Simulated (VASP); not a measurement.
The system is HgTe.

```
Hg Te
1.0
     4.65544    0.00000    0.00000
    -2.32772    4.03173    0.00000
     0.00000    0.00000   10.42319
Hg Te
3 3
Direct
  0.31614 0.31614 0.00000
  0.00000 0.68386 0.66667
  0.68386 0.00000 0.33333
  0.48557 0.48557 0.50000
  0.00000 0.51443 0.16667
  0.51443 0.00000 0.83333
```

Base run:

| Quantity | Value |
| --- | --- |
| Program | VASP 6.6.1 |
| Functional | PBEsol |
| Potentials or basis | VASP PAW PBE potentials, release 64 (Hg, Te) |
| Cutoff | 500 eV |
| k mesh | 4 × 4 × 2 |
| Occupations | gaussian, width 0.01 eV |
| Spin | no spin polarisation |

Its results: band gap on the k mesh 0.59 eV (least direct gap 0.77 eV); pressure -1.4 GPa; largest force 0.020 eV/Å.

Question: The run is repeated on the same cell with these changes: k mesh from 4 × 4 × 2 to 2 × 2 × 1. What comes out?

Answer: Band gap on the k mesh 0.73 eV; pressure 0.9 GPa; largest force 0.063 eV/Å.

Caveats: some runs use coarse meshes; the PAW data sets were made with another functional, which shifts forces and pressure a little; spin-orbit coupling is left out, which moves the levels of the heavy elements.

A k mesh can miss the band edges.

Timing: of two timed runs behind this (PBEsol single point; inputs of 6 atoms), the shorter took 22 s of wall time and the longer 2.1 min, on one MPI rank of Intel Xeon 8481C. Launch command: `mpirun -np 1 vasp_std > vasp.out`. The hosts were shared with other jobs.
